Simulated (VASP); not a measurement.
# In: single point with PBE

Crystal: In.

```xyz
2
Lattice="3.3355 0.0000 0.0000 -1.6677 2.8886 0.0000 0.0000 0.0000 5.5091" Properties=species:S:1:pos:R:3 pbc="T T T"
In    0.0639    1.9256    1.5130
In    1.6677    0.9629    4.1319
```

This cell differs from its parent crystal: one atom moved.

```
Program             : VASP 6.6.1
Task                : single point
Functional          : PBE
Potentials or basis : VASP PAW PBE potentials, release 64 (In_d)
Cutoff              : 520 eV
k mesh              : 12 × 12 × 8
Occupations         : gaussian, width 0.1 eV
Spin                : no spin polarisation
```

```
Pressure               : 1.8 GPa
Largest force          : 0.384 eV/Å
Band gap on the k mesh : zero (bands 13 and 14 overlap by 5.73 eV)
```

Forces in eV/Å, atoms in the order of the input:
```
In  -0.013  0.002 -0.384
In   0.013 -0.002  0.384
```

Stress tensor (GPa, compression positive):
```
 1.98 -0.08  0.09
-0.08  1.98 -0.01
 0.09 -0.01  1.58
```

Levels at points of the mesh, in eV from the Fermi level:
```tsv
k point	band 9	band 10	band 11	band 12	band 13	band 14	band 15	band 16	band 17	band 18
(0.00, 0.00, 0.00)	-14.34	-14.31	-9.48	-4.42	-3.33	8.27	8.46	10.04	10.31	10.36
(0.50, 0.00, 0.00)	-14.30	-14.28	-4.88	-4.06	0.09	0.33	0.87	3.08	4.08	7.50
(0.00, 0.50, 0.00)	-14.31	-14.28	-4.84	-4.12	0.11	0.32	0.97	2.95	4.09	7.45
(0.50, 0.50, 0.00)	-14.31	-14.28	-4.80	-4.17	0.12	0.32	1.07	2.81	4.09	7.50
(0.00, 0.00, 0.50)	-14.37	-14.36	-8.43	-7.77	2.60	3.26	9.17	9.21	9.52	9.57
(0.50, 0.00, 0.50)	-14.29	-14.28	-3.88	-3.34	-2.80	-2.31	5.30	5.91	5.96	6.29
(0.00, 0.50, 0.50)	-14.30	-14.28	-3.83	-3.32	-2.83	-2.35	5.30	5.89	5.97	6.27
(0.50, 0.50, 0.50)	-14.30	-14.28	-3.78	-3.30	-2.86	-2.40	5.31	5.91	5.96	6.21
```

Wall time 3.6 min on 1 thread of Intel(R) Xeon(R) 6975P-C (Granite Rapids), on a shared host, peak memory 0.56 GiB.

Caveat: the cell differs from its parent crystal (one atom moved); spin-orbit coupling is left out, which moves the levels of the heavy elements.
